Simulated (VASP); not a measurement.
# Hf7O16 (a cell with a defect): single point with LDA

The system is Hf7O16 (a cell with a defect).

```xyz
23
Lattice="-0.8929 5.2125 5.2776 4.2687 0.0000 5.2726 5.1616 5.2125 -0.0050" Properties=species:S:1:pos:R:3 pbc="T T T"
Hf    0.8571    2.4510    3.8108
Hf    5.0648    7.6000    9.0156
Hf    8.1892    5.0206    4.1851
Hf    5.3431    5.4461    6.3625
Hf    3.4376    2.9699    1.6317
Hf    7.7118    8.0208    6.8504
Hf    0.4190    5.4615    6.3889
O     6.6408    3.9692    5.1437
O     1.2375    3.7632    5.3543
O     2.4126    1.2554    2.7736
O     6.4910    6.5929    7.8352
O     7.3703    6.6352    5.3260
O     1.7351    6.7766    5.5181
O     1.7432    3.8510    2.3998
O     6.1416    9.2365    7.8769
O     0.0599    1.7700    1.7858
O     4.2361    7.0411    6.9776
O     4.6285    4.4888    0.9244
O     3.6408    4.4664    6.4853
O     4.2345    3.3029    3.5342
O     8.3890    8.5331    8.9178
O     5.0756    6.0480    4.4582
O     3.9855    5.9086    9.6119
```

| Property | Result |
| --- | --- |
| Program | VASP 6.6.1 |
| Task | single point |
| Functional | LDA |
| Potentials or basis | VASP PAW LDA potentials, release 64 (Hf_pv, O) |
| Cutoff | 520 eV |
| k mesh | 1 × 1 × 1, shifted |
| Occupations | fermi-dirac, width 0.01 eV |
| Spin | no spin polarisation |
| Dipole correction | no |
| Charge | -4 |
| Further INCAR settings | ALGO = Normal; EDIFF = 1e-06; NBANDS = 100; NELECT = 170.0 |

- Largest force: 0.734 eV/Å

Forces on the atoms (eV/Å):
```
Hf   0.006 -0.284 -0.047
Hf  -0.167 -0.074 -0.123
Hf  -0.053 -0.040  0.133
Hf  -0.180 -0.018 -0.099
Hf   0.095  0.031  0.070
Hf  -0.044 -0.016 -0.040
Hf   0.037  0.100 -0.133
O    0.229  0.020 -0.072
O   -0.220 -0.178  0.138
O   -0.238 -0.019  0.096
O   -0.308  0.451 -0.327
O    0.057  0.082 -0.019
O   -0.438  0.180  0.259
O    0.085 -0.180 -0.169
O    0.275  0.017 -0.043
O   -0.016  0.076  0.103
O    0.040 -0.026  0.180
O    0.004 -0.139 -0.140
O    0.214 -0.256  0.218
O    0.340 -0.484 -0.434
O    0.028  0.117 -0.178
O    0.420  0.436  0.415
O   -0.167  0.204  0.212
```

Levels at points of the mesh, in eV from the Fermi level:
| k point | band 81 | band 82 | band 83 | band 84 | band 85 | band 86 | band 87 | band 88 | band 89 | band 90 |
| --- | --- | --- | --- | --- | --- | --- | --- | --- | --- | --- |
| (0.25, 0.25, 0.25) | -0.85 | -0.75 | -0.57 | -0.48 | -0.36 | 3.96 | 4.07 | 4.17 | 4.35 | 4.61 |

Run time: 2.4 min on 1 thread of Intel(R) Xeon(R) Processor (Emerald Rapids), on a shared host, peak memory 0.32 GiB.

Caveat: the k points lie up to 0.55 Å⁻¹ apart; the cell carries a net charge on a neutralising background, which shifts energy and pressure; the cell is charged against a uniform background, so pressure and absolute levels hang on convention; spin-orbit coupling is left out, which moves the levels of the heavy elements.
